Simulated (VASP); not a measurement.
# WS2 in VASP: notebook

Aim: see how the results for WS2 move with the level of theory and the settings. Levels: PBE, HSE06. Tasks: single point.

All numbers are computed with VASP 6.6.1; they aren't measurements. Logs are shortened: lines on timing, memory, paths and dates and some standing lists are left out, and cuts for length are marked.

### 1 The cell of the first run

The cell holds a slab with vacuum, 3 atoms: a = 3.180 Å, b = 3.121 Å, c = 30.833 Å, α = 90.00°, β = 90.00°, γ = 120.63°.

### 2 Single point, PBE (uniaxial y strain -2.5%)

The input, INCAR:

```
SYSTEM = WS2
PREC = Accurate ; ENCUT = 520
EDIFF = 1E-6 ; ISMEAR = -1
SIGMA = 0.02 ; LREAL = .False.
LASPH = .True. ; NELM = 100
ALGO = Normal ; ISIF = 2
LWAVE = .False. ; LCHARG = .False.
LDIPOL = .True. ; IDIPOL = 3
DIPOL = 0.5 0.5 0.292 ; GGA = PE
NBANDS = 20
```

The input, KPOINTS:

```
Automatic mesh
0
Gamma
  12 12 1
  0 0 0
```

The input, POSCAR:

```
WS2
1.0
    3.1803124565      0.0000000000      0.0000000000
   -1.5901562283      2.6853755948      0.0000000000
    0.0000000000      0.0000000000     30.8325707176
W S
1 2
Direct
    0.3323483633      0.6646967267      0.2918991116
    0.6671591517      0.3343183033      0.3429161681
    0.6671591517      0.3343183033      0.2408820550
```

Potentials or basis: VASP PAW PBE potentials, release 64 (W_sv, S).

The run is started by

```console
$ cat potpaw_PBE.64/W_sv/POTCAR potpaw_PBE.64/S/POTCAR > POTCAR
$ mpirun -np 1 vasp_std > vasp.out
```

OUTCAR:

```text
SYSTEM = WS2
   PREC = Accurate
   ENCUT = 520
   EDIFF = 1E-6
   ISMEAR = -1
   LREAL = .False.
   LASPH = .True.
   NELM = 100
   ISIF = 2
   GGA = PE

 ion  position               nearest neighbor table
   1  0.332  0.665  0.292-   2 2.39   3 2.39   2 2.41   2 2.41   3 2.41   3 2.41
   2  0.667  0.334  0.343-   1 2.39   1 2.41   1 2.41
   3  0.667  0.334  0.241-   1 2.39   1 2.41   1 2.41

  Warning from LATTYP: Monoclinic adjustment (A1->A3, A2->A1, A3->A2)!
  LATTYP: Found a base centered orthorhombic cell.
 ALAT       =     3.1803124565
 B/A-ratio  =     1.6887495374
 C/A-ratio  =     9.6948243732

  Lattice vectors:

 A1 = (   1.5901562283,  -2.6853755948,   0.0000000000)
 A2 = (   1.5901562282,   2.6853755948,   0.0000000000)
 A3 = (   0.0000000000,   0.0000000000,  30.8325707176)

Analysis of symmetry for initial positions (statically):
=====================================================================
 Subroutine PRICEL returns:
 Original cell was already a primitive cell.

 Routine SETGRP: Setting up the symmetry group for a
 base centered orthorhombic supercell.

 Subroutine GETGRP returns: Found  4 space group operations
 (whereof  2 operations were pure point group operations)
 out of a pool of  8 trial point group operations.

The static configuration has the point symmetry C_1h.
 The point group associated with its full space group is C_2v.

Analysis of symmetry for dynamics (positions and initial velocities):
=====================================================================
 Subroutine PRICEL returns:
 Original cell was already a primitive cell.

 Routine SETGRP: Setting up the symmetry group for a
 base centered orthorhombic supercell.

 Subroutine GETGRP returns: Found  4 space group operations
 (whereof  2 operations were pure point group operations)
 out of a pool of  8 trial point group operations.

The dynamic configuration has the point symmetry C_1h.
 The point group associated with its full space group is C_2v.

 Subroutine INISYM returns: Found  4 space group operations
 (whereof  2 operations are pure point group operations),
 and found     1 'primitive' translations

----------------------------------------------------------------------------------------

                                     Primitive cell

  volume of cell :     263.3204

  direct lattice vectors                    reciprocal lattice vectors
     3.180312456  0.000000000  0.000000000     0.314434513  0.186193693  0.000000000
    -1.590156228  2.685375595  0.000000000     0.000000000  0.372387387  0.000000000
     0.000000000  0.000000000 30.832570718     0.000000000  0.000000000  0.032433235

  length of vectors
     3.180312456  3.120871499 30.832570718     0.365427359  0.372387387  0.032433235

  position of ions in fractional coordinates (direct lattice)
     0.332348363  0.664696727  0.291899112
     0.667159152  0.334318303  0.342916168
     0.667159152  0.334318303  0.240882055

  ion indices of the primitive-cell ions
   primitive index   ion index
                 1           1
                 2           2
                 3           3

----------------------------------------------------------------------------------------

 KPOINTS: Automatic mesh

Automatic generation of k-mesh.
 Grid dimensions read from file:
 generate k-points for:   12   12    1

 Generating k-lattice:

  Cartesian coordinates                     Fractional coordinates (reciprocal lattice)
     0.026202876  0.015516141  0.000000000     0.083333333 -0.000000000  0.000000000
     0.000000000  0.031032282  0.000000000     0.000000000  0.083333333  0.000000000
     0.000000000  0.000000000  0.032433235     0.000000000  0.000000000  1.000000000

  Length of vectors
     0.030452280  0.031032282  0.032433235

  Shift w.r.t. Gamma in fractional coordinates (k-lattice)
     0.000000000  0.000000000  0.000000000

 Subroutine IBZKPT returns following result:
 ===========================================

 Found     43 irreducible k-points:

 Following reciprocal coordinates:
            Coordinates               Weight
  0.000000  0.000000  0.000000      1.000000
  0.083333  0.000000  0.000000      4.000000
  0.166667  0.000000  0.000000      4.000000
  0.250000  0.000000  0.000000      4.000000
  0.333333  0.000000  0.000000      4.000000
  0.416667 -0.000000  0.000000      4.000000
[... 16 lines left out ...]
  0.333333  0.166667  0.000000      4.000000
  0.416667  0.166667  0.000000      4.000000
 [... further k-points ...]
   k-points           NKPTS =     43   k-points in BZ     NKDIM =     43   number of bands    NBANDS=     20
   number of dos      NEDOS =    301   number of ions     NIONS =      3
   total plane-waves  NPLWV = 138240
   dimension x,y,z NGX =    24 NGY =   24 NGZ =  240
   dimension x,y,z NGXF=    48 NGYF=   48 NGZF=  480
   ions per type =               1   2
   NGX,Y,Z   is equivalent  to a cutoff of  12.55, 12.78, 12.94 a.u.
   NGXF,Y,Z  is equivalent  to a cutoff of  25.09, 25.57, 25.88 a.u.
 SYSTEM =  WS2
   PREC   = accura    normal or accurate (medium, high low for compatibility)
   ISTART =      0    job   : 0-new  1-cont  2-samecut
   ICHARG =      2    charge: 1-file 2-atom 10-const
   ISPIN  =      1    spin polarized calculation?
   LNONCOLLINEAR =      F non collinear calculations
   LSORBIT =      F    spin-orbit coupling
   LASPH  =      T    aspherical Exc in radial PAW
   ENCUT  =  520.0 eV  38.22 Ry    6.18 a.u.   5.91  5.80 57.33*2*pi/ulx,y,z
   NELM   =    100;   NELMIN=  2; NELMDL= -5     # of ELM steps
   EDIFF  = 0.1E-05   stopping-criterion for ELM
   LREAL  =      F    real-space projection
   EDIFFG = 0.1E-04   stopping-criterion for IOM
   NSW    =      0    number of steps for IOM
   IBRION =     -1    ionic relax: 0-MD 1-quasi-New 2-CG
   NFREE  =      0    steps in history (QN), initial steepest desc. (CG)
   ISIF   =      2    stress and relaxation
   ISYM   =      2    0-nonsym 1-usesym 2-fastsym
   POTIM  = 0.5000    time-step for ionic-motion
   TEBEG  =    0.0;   TEEND  =   0.0 temperature during run
   PSTRESS=    0.0 pullay stress
   NELECT =      26.0000    total number of electrons
   NUPDOWN=      -1.0000    fix difference up-down
   EMIN   =  10.00;   EMAX   =-10.00  energy-range for DOS
   EFERMI =   0.00;   METHOD = LEGACY
   ISMEAR =    -1;   SIGMA  =   0.02  broadening in eV -4-tet -1-fermi 0-gaus
   EFERMI_NEDOS =   21; number of points for ismear=-14 and -15
   IALGO  =     38    algorithm
   IMIX   =      4    mixing-type and parameters
     AMIX     =   0.40;   BMIX     =  1.00
     AMIX_MAG =   1.60;   BMIX_MAG =  1.00
  volume/ion in A,a.u.               =      87.77       592.32
  Fermi-wavevector in a.u.,A,eV,Ry     =   0.756666  1.429892  7.789934  0.572544
  Thomas-Fermi vector in A             =   1.854839
   LORBIT       =      0    0 simple, 1 ext, 2 COOP (PROOUT), +10 PAW based schemes
   GGA     = PE    functional components
   LHFCALC =     F    Hartree Fock is set to
   AEXX    =    0.0000 exact exchange contribution
   IVDW    =     0    specifies the selected vdW correction
   LEPSILON=     F    determine dielectric tensor
   LRPA    =     F    only Hartree local field effects (RPA)
 non-spin polarized calculation
  energy-cutoff  :      520.00
  volume of cell :      263.32
 maximum number of plane-waves:      7142
   NGX = 11   NGY = 11   NGZ =115

 dipolmoment           0.000000      0.000000     -0.000000 electrons x Angstroem

 number of electron      25.9999999 magnetization

 dipolmoment           0.000000      0.000000      0.000001 electrons x Angstroem

 Free energy of the ion-electron system (eV)
  ---------------------------------------------------
  ext. energy  EPLUGINS =         0.00000000
  ---------------------------------------------------
  free energy    TOTEN  =       -23.63635089 eV

  energy without entropy =      -23.63635089  energy(sigma->0) =      -23.63635089

 E-fermi :  -2.6949     XC(G=0):  -2.5645

 val. band max:       -3.1165314275   @ k =   0.3333   0.3333   0.0000
 cond. band min:      -1.1331632764   @ k =   0.3333   0.3333   0.0000
 fundamental gap:      1.9833681511
 Fermi energy:        -2.6949060093

 k-point     1 :       0.0000    0.0000    0.0000
  band No.  band energies     occupation
      1     -77.0873      2.00000
      2     -41.3589      2.00000
      3     -41.1859      2.00000
      4     -41.1419      2.00000
      5     -18.0350      2.00000
      6     -16.3796      2.00000
[... 12 lines left out ...]
     19       2.1560      0.00000
     20       2.4981      0.00000

 k-point     2 :       0.0833    0.0000    0.0000
  band No.  band energies     occupation
      1     -77.0859      2.00000
      2     -41.3543      2.00000
      3     -41.2071      2.00000
      4     -41.1522      2.00000
      5     -17.9160      2.00000
      6     -16.3360      2.00000
[... 12 lines left out ...]
     19       2.2969      0.00000
     20       2.6873      0.00000

 k-point     3 :       0.1667    0.0000    0.0000
  band No.  band energies     occupation
      1     -77.0823      2.00000
      2     -41.3416      2.00000
      3     -41.2725      2.00000
      4     -41.1724      2.00000
      5     -17.5767      2.00000
      6     -16.2122      2.00000
[... 12 lines left out ...]
     19       2.7067      0.00000
     20       3.1193      0.00000

 k-point     4 :       0.2500    0.0000    0.0000
  band No.  band energies     occupation
      1     -77.0775      2.00000
      2     -41.3652      2.00000
      3     -41.3243      2.00000
      4     -41.1951      2.00000
      5     -17.0711      2.00000
      6     -16.0303      2.00000
[... 429 lines left out ...]
 k-point    23 :       0.3333    0.1667    0.0000
  band No.  band energies     occupation
      1     -77.0670      2.00000
      2     -41.5047      2.00000
      3     -41.2940      2.00000
      4     -41.2878      2.00000
      5     -15.8042      2.00000
      6     -15.5610      2.00000
[... 12 lines left out ...]
     19       5.1826      0.00000
     20       5.3426      0.00000

 k-point    24 :       0.4167    0.1667    0.0000
  band No.  band energies     occupation
      1     -77.0662      2.00000
      2     -41.5176      2.00000
      3     -41.3023      2.00000
      4     -41.2846      2.00000
      5     -15.6433      2.00000
      6     -15.5121      2.00000
[... 12 lines left out ...]
     19       5.5873      0.00000
     20       6.0441      0.00000

 [... further k-points ...]

------------------------ aborting loop because EDIFF is reached ----------------------------------------

 vacuum level on the upper side and lower side of the slab       (xc-potential included)        -0.008        -0.008

  FORCE on cell =-STRESS in cart. coord.  units (eV):
  Direction    XX          YY          ZZ          XY          YZ          ZX
  --------------------------------------------------------------------------------------
  -------------------------------------------------------------------------------------
  Total        1.0075295      2.6835865      0.9272110     -0.0000000      0.0000000      0.0000000
  in kB        6.1303288     16.3283245      5.6416299     -0.0000000      0.0000000      0.0000000
  external PRESSURE =       9.3667611 kB  Pullay stress =       0.0000000 kB

 VOLUME and BASIS-vectors are now :
 -----------------------------------------------------------------------------
  energy-cutoff  :      520.00
  volume of cell :      263.32
      direct lattice vectors                 reciprocal lattice vectors
     3.180312456  0.000000000  0.000000000     0.314434513  0.186193693  0.000000000
    -1.590156228  2.685375595  0.000000000     0.000000000  0.372387387  0.000000000
     0.000000000  0.000000000 30.832570718     0.000000000  0.000000000  0.032433235

 POSITION                                       TOTAL-FORCE (eV/Angst)
 -----------------------------------------------------------------------------------
     -0.00000      1.78496      9.00000         0.000000     -0.022141      0.000000
      1.59016      0.89777     10.57299        -0.000000      0.011071      0.303602
      1.59016      0.89777      7.42701        -0.000000      0.011071     -0.303602
 -----------------------------------------------------------------------------------
    total drift:                                0.000000      0.000051      0.000006

  FREE ENERGIE OF THE ION-ELECTRON SYSTEM (eV)
  ---------------------------------------------------
  free  energy   TOTEN  =       -23.6363508883 eV

  energy  without entropy=      -23.6363508883  energy(sigma->0) =      -23.63635089

 vacuum level on the upper side and lower side of the slab         2.514         2.514
```

Run time: 3.8 min. Hardware: 1 thread of Intel Xeon Platinum 8559C (Emerald Rapids), shared host; peak memory 0.49 GiB.

What came out:

* Free energy: -23.6364 eV
* Largest force: 0.304 eV/Å
* Band gap on the k mesh: 1.98 eV

Forces on the atoms (eV/Å):
```
W    0.000 -0.022  0.000
S    0.000  0.011  0.304
S    0.000  0.011 -0.304
```

Caveat: the cell differs from its parent crystal (uniaxial y strain -2.5%); spin-orbit coupling is left out, which moves the levels of the heavy elements.

### 3 Single point, HSE06 (strain -2.0%)

The input, POSCAR:

```
WS2
1.0
    3.1167062074      0.0000000000      0.0000000000
   -1.5583531037      2.6991467517      0.0000000000
    0.0000000000      0.0000000000     30.8325707176
W S
1 2
Direct
    0.3333333333      0.6666666667      0.2918991116
    0.6666666667      0.3333333333      0.3431911602
    0.6666666667      0.3333333333      0.2406070629
```

The input, INCAR.step1:

```
PREC = Accurate ; ENCUT = 520
EDIFF = 1E-5 ; ISMEAR = 0
SIGMA = 0.01 ; LREAL = False
LASPH = True ; NELM = 80
ALGO = Normal ; ISIF = 2
LWAVE = True ; LDIPOL = True
IDIPOL = 3 ; DIPOL = 0.5 0.5 0.292
GGA = PE ; NBANDS = 20
```

The input, INCAR.step2:

```
PREC = Accurate ; ENCUT = 520
EDIFF = 1E-6 ; ISMEAR = 0
SIGMA = 0.01 ; LREAL = False
LASPH = True ; NELM = 80
ALGO = Normal ; ISIF = 2
LWAVE = False ; LCHARG = True
LDIPOL = True ; IDIPOL = 3
DIPOL = 0.5 0.5 0.292 ; GGA = PE
LHFCALC = True ; HFSCREEN = 0.2079
PRECFOCK = Normal ; LELF = True
LVHAR = True ; LVACPOTAV = True
ISTART = 1 ; NBANDS = 20
```

The input, KPOINTS:

```
regular mesh
0
Gamma
  6 6 1
```

Potentials or basis: VASP PAW PBE potentials, release 64 (W_sv, S).

The run is started by

```console
$ cat potpaw_PBE.64/W_sv/POTCAR potpaw_PBE.64/S/POTCAR > POTCAR
$ cp INCAR.step1 INCAR
$ mpirun -np 1 vasp_std > vasp.out
$ cp INCAR.step2 INCAR
$ mpirun -np 1 vasp_std > vasp.out
```

Run time: 45 min. Hardware: 1 thread of Intel Xeon 8259CL, shared host; peak memory 0.52 GiB.

Results (log left out):

* Free energy: -28.1011 eV
* Largest force: 0.260 eV/Å
* Band gap on the k mesh: 2.55 eV (least direct gap 2.63 eV)

Forces in eV/Å, atoms in the order of the input:
```
W    0.000  0.000  0.000
S    0.000  0.000 -0.260
S    0.000  0.000  0.260
```

Levels at points of the mesh, in eV from the valence-band top:
```
           k point  band 9  band 10  band 11  band 12  band 13  band 14  band 15  band 16  band 17  band 18
(0.00, 0.00, 0.00)   -3.19    -2.73    -1.69    -1.69    -0.33     3.79     3.79     3.87     3.87     5.68
(0.50, 0.00, 0.00)   -5.20    -3.87    -2.73    -1.37    -1.22     3.86     4.22     4.93     5.79     6.22
```

Caveat: the cell differs from its parent crystal (strain -2.0%); the PAW data sets were made with another functional, which shifts forces and pressure a little; spin-orbit coupling is left out, which moves the levels of the heavy elements.

### 4 Single point, HSE06

This run uses another cell than the first one.

The input, POSCAR:

```
WS2
1.0
    3.1803124565      0.0000000000      0.0000000000
   -1.5901562283      2.7542313793      0.0000000000
    0.0000000000      0.0000000000     30.8325707176
W S
1 2
Direct
    0.3333333333      0.6666666667      0.2918991116
    0.6666666667      0.3333333333      0.3424814063
    0.6666666667      0.3333333333      0.2413168168
```

The input, INCAR.step1:

```
  PREC = Accurate
  ENCUT = 520
  EDIFF = 1E-5
  ISMEAR = 0
  SIGMA = 0.01
  LREAL = F
  LASPH = T
  NELM = 100
  ALGO = Normal
  ISIF = 2
  LWAVE = T
  LDIPOL = T
  IDIPOL = 3
  DIPOL = 0.5 0.5 0.292
  GGA = PE
  NBANDS = 20
```

The input, INCAR.step2:

```
  PREC = Accurate
  ENCUT = 520
  EDIFF = 1E-6
  ISMEAR = 0
  SIGMA = 0.01
  LREAL = F
  LASPH = T
  NELM = 100
  ALGO = Normal
  ISIF = 2
  LWAVE = F
  LCHARG = T
  LDIPOL = T
  IDIPOL = 3
  DIPOL = 0.5 0.5 0.292
  GGA = PE
  LHFCALC = T
  HFSCREEN = 0.2079
  PRECFOCK = Normal
  LELF = T
  LVHAR = T
  LVACPOTAV = T
  ISTART = 1
  NBANDS = 20
```

KPOINTS is that of step 3.

The run is started by

```console
$ cat potpaw_PBE.64/W_sv/POTCAR potpaw_PBE.64/S/POTCAR > POTCAR
$ cp INCAR.step1 INCAR
$ mpirun -np 1 vasp_std > vasp.out
$ cp INCAR.step2 INCAR
$ mpirun -np 1 vasp_std > vasp.out
```

It took 32 min on 1 thread of Intel Xeon Platinum 8259CL at 2.50GHz (Skylake/Cascade Lake), shared host; peak memory 0.51 GiB.

It converged, with:

| Quantity | Value |
| --- | --- |
| Free energy | -28.1120 eV |
| Largest force | 0.256 eV/Å |
| Band gap on the k mesh | 2.29 eV |

Forces on the atoms (eV/Å):
```
W    0.000  0.000  0.000
S    0.000  0.000 -0.256
S    0.000  0.000  0.256
```

Levels at points of the mesh, in eV from the valence-band top:
```tsv
k point	band 10	band 11	band 12	band 13	band 14	band 15	band 16	band 17
(0.00, 0.00, 0.00)	-2.46	-1.89	-1.89	-0.04	3.62	3.62	3.78	3.78
(0.50, 0.00, 0.00)	-3.92	-2.52	-1.57	-1.14	3.54	4.04	4.91	5.70
```

Caveat: the PAW data sets were made with another functional, which shifts forces and pressure a little; spin-orbit coupling is left out, which moves the levels of the heavy elements.

### 5 Overview

```csv
level,cell,k mesh,smearing,grid for exact exchange (PRECFOCK),share of exact exchange,screening parameter,gap on the mesh (eV),largest force (eV/Å)
PBE,"a = 3.180, b = 3.121, c = 30.833 Å, angles 90.0, 90.0, 120.6°, 3 atoms, atomic positions A",12 × 12 × 1,fermi-dirac 0.02 eV,-,-,-,1.98,0.30
HSE06,"a = 3.117, b = 3.117, c = 30.833 Å, angles 90.0, 90.0, 120.0°, 3 atoms, atomic positions A",6 × 6 × 1,gaussian 0.01 eV,Normal,0.25,0.2079 1/Å,2.55,0.26
HSE06,"a = 3.180, b = 3.180, c = 30.833 Å, angles 90.0, 90.0, 120.0°, 3 atoms, atomic positions B",6 × 6 × 1,gaussian 0.01 eV,Normal,0.25,0.2079 1/Å,2.29,0.26
```

Alike in all rows: task single point; potentials or basis VASP PAW PBE potentials, release 64 (W_sv, S); no spin polarisation; cutoff (eV) 520.

Caveats: spin-orbit coupling is left out, which moves the levels of the heavy elements; the PAW data sets were made with another functional, which shifts forces and pressure a little (at least some runs).

Absolute energies hang on the potentials; compare differences alone.
